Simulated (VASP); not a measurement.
A run of VASP 6.6.1 is set up as follows.

INCAR

```
  ALGO = Fast
  EDIFF = 1E-7
  EDIFFG = -0.08
  ENCUT = 600
  GGA = PE
  IBRION = 2
  ISIF = 3
  ISMEAR = 0
  LASPH = True
  LCHARG = False
  LREAL = False
  LWAVE = False
  NELM = 80
  NSW = 36
  PREC = Accurate
  SIGMA = 0.2
```

Contents of KPOINTS:

```
k-points
0
Gamma
  3 3 3
```

The input POSCAR:

```
Cu4Sn3
1.0
    6.4950000000     -3.7500000000      0.0000000000
    6.4950000000      3.7500000000      0.0000000000
    0.0000000000      0.0000000000      5.2900000000
Cu Sn
8 6
Direct
    0.0000000000      0.0000000000      0.0000000000
    0.0000000000      0.0000000000      0.5000000000
    0.3333300000      0.3333300000      0.5000000000
    0.3333300000      0.3333300000      0.0000000000
    0.6666700000      0.3333300000      0.7500000000
    0.3333300000      0.6666700000      0.2500000000
    0.6666700000      0.6666700000      0.0000000000
    0.6666700000      0.6666700000      0.5000000000
    0.0000000000      0.3333400000      0.7500000000
    0.6666600000      0.0000000000      0.7500000000
    0.3333300000      0.6666700000      0.7500000000
    0.0000000000      0.6666600000      0.2500000000
    0.3333400000      0.0000000000      0.2500000000
    0.6666700000      0.3333300000      0.2500000000
```

Potentials or basis: VASP PAW PBE potentials, release 64 (Cu, Sn_d).

Launch:

```console
$ cat potpaw_PBE.64/Cu/POTCAR potpaw_PBE.64/Sn_d/POTCAR > POTCAR
$ mpirun -np 1 vasp_std > vasp.out
```

Q: Predict the space group after relaxing (to 0.1 Å).

A: Cmcm (No. 63).

Q: Estimate the band gap on the k mesh.

A: Zero (bands 86 and 87 overlap by 1.95 eV).

Q: Predict the relaxed volume.

A: 18.14 Å³/atom.

Q: What does it give for the relaxed cell?

A: a = 7.497 Å, b = 7.497 Å, c = 5.218 Å, α = 90.00°, β = 90.00°, γ = 60.00°.

Forces in eV/Å, atoms in the order of the input:
```
Cu   0.000  0.000  0.000
Cu   0.000  0.000  0.000
Cu   0.013  0.000  0.000
Cu   0.013  0.000  0.000
Cu   0.000 -0.009  0.000
Cu   0.000  0.009  0.000
Cu  -0.013  0.000  0.000
Cu  -0.013  0.000  0.000
Sn   0.008 -0.004  0.000
Sn  -0.008 -0.004  0.000
Sn   0.000 -0.069  0.000
Sn  -0.008  0.004  0.000
Sn   0.008  0.004  0.000
Sn   0.000  0.069  0.000
```

Caveat: the k points lie up to 0.40 Å⁻¹ apart in the final cell, too coarse for converged energies and pressures of a metal; spin-orbit coupling is left out, which moves the levels of the heavy elements; the relaxation stopped at a loose force limit of 0.08 eV/Å, so its end isn't a converged minimum.

The PBE cell relaxation behind this (14 atoms in its input) took 50 min (wall time) on one MPI rank of AMD EPYC 9R45 (Zen 5). The host was shared with other jobs.
